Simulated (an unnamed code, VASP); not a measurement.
# Two plane-wave programs on CsH6

Contents of INCAR:

```
  PREC = Accurate
  ENCUT = 520
  EDIFF = 1E-7
  ISMEAR = 0
  SIGMA = 0.1
  LREAL = False
  LASPH = True
  NELM = 100
  ALGO = Fast
  ISIF = 2
  LWAVE = False
  LCHARG = True
  GGA = PE
  LELF = True
  LVHAR = True
  NBANDS = 16
```

KPOINTS

```
regular mesh
0
Gamma
  6 6 4
```

The input POSCAR:

```
CsH6
1.0
    5.5889860429      0.0000000000      0.0000000000
   -2.7944930214      4.8402038945      0.0000000000
    0.0000000000      0.0000000000      6.6401121510
Cs H
1 6
Direct
    0.0000000000      0.0000000000      0.5000000000
    0.5000000000      0.5000000000      0.0572598635
    0.0000000000      0.5000000000      0.0572598635
    0.5000000000      1.0000000000      0.0572598635
    0.0000000000      0.5000000000      0.9427401365
    0.5000000000      1.0000000000      0.9427401365
    0.5000000000      0.5000000000      0.9427401365
```

Input for the unnamed code:

```yaml
crystal:
  lattice:
    - [5.5889860429, 0.0, 0.0]
    - [-2.7944930214, 4.8402038945, 0.0]
    - [0.0, 0.0, 6.640112151]
  atoms:
    - { symbol: Cs, position: [0.0, 0.0, 0.5] }
    - { symbol: H, position: [0.5, 0.5, 0.0572598635] }
    - { symbol: H, position: [0.0, 0.5, 0.0572598635] }
    - { symbol: H, position: [0.5, 1.0, 0.0572598635] }
    - { symbol: H, position: [0.0, 0.5, 0.9427401365] }
    - { symbol: H, position: [0.5, 1.0, 0.9427401365] }
    - { symbol: H, position: [0.5, 0.5, 0.9427401365] }
basis:
  ecutwfc: 420
kpoints:
  mp_grid: { grid: [6, 6, 4] }
hamiltonian:
  xc: pbe
scf:
  occupations: { method: gaussian, width: 0.1 }
output:
  forces: true
  stress: true
  eigenvalues: true
```

Alike in both runs: task single point; functional PBE; k mesh 6 × 6 × 4; occupations gaussian, width 0.1 eV; no spin polarisation.

|  | VASP | unnamed code |
| --- | --- | --- |
| version | VASP 6.6.1 | unnamed code |
| potentials or method | VASP PAW PBE potentials, release 64 (Cs_sv, H) | scalar-relativistic, plane waves, PAW |
| plane-wave cutoff (eV) | 520 | 420 |
| valence electrons in the cell | 15 | 15 |

The unnamed code gave:

- gap on the k mesh at the Fermi level (eV): none
- pressure (GPa): 0.0
- rms of the force components (eV/Å): 0.005

Problem. Which values does VASP return?

Solution. gap on the k mesh at the Fermi level (eV): none; pressure (GPa): -0.1; rms of the force components (eV/Å): 0.000.

Atom by atom the forces differ by 0.005 eV/Å (rms over components). A gap of «none» marks a metal or a gap that the smearing closes.

Spin-orbit coupling is off throughout.

How long it took:

- unnamed code: 2.8 s of wall time on 1 thread of an Arm Neoverse V2, started by `dft run input.yaml --threads 1 --pin off --max-ram 2048MiB --backend cpu --events-out ev --progress --plain --runs-dir out`.

Each run was timed once on a shared host, so it is rough. A time includes anything else that the run computed. The unnamed code was a development build.
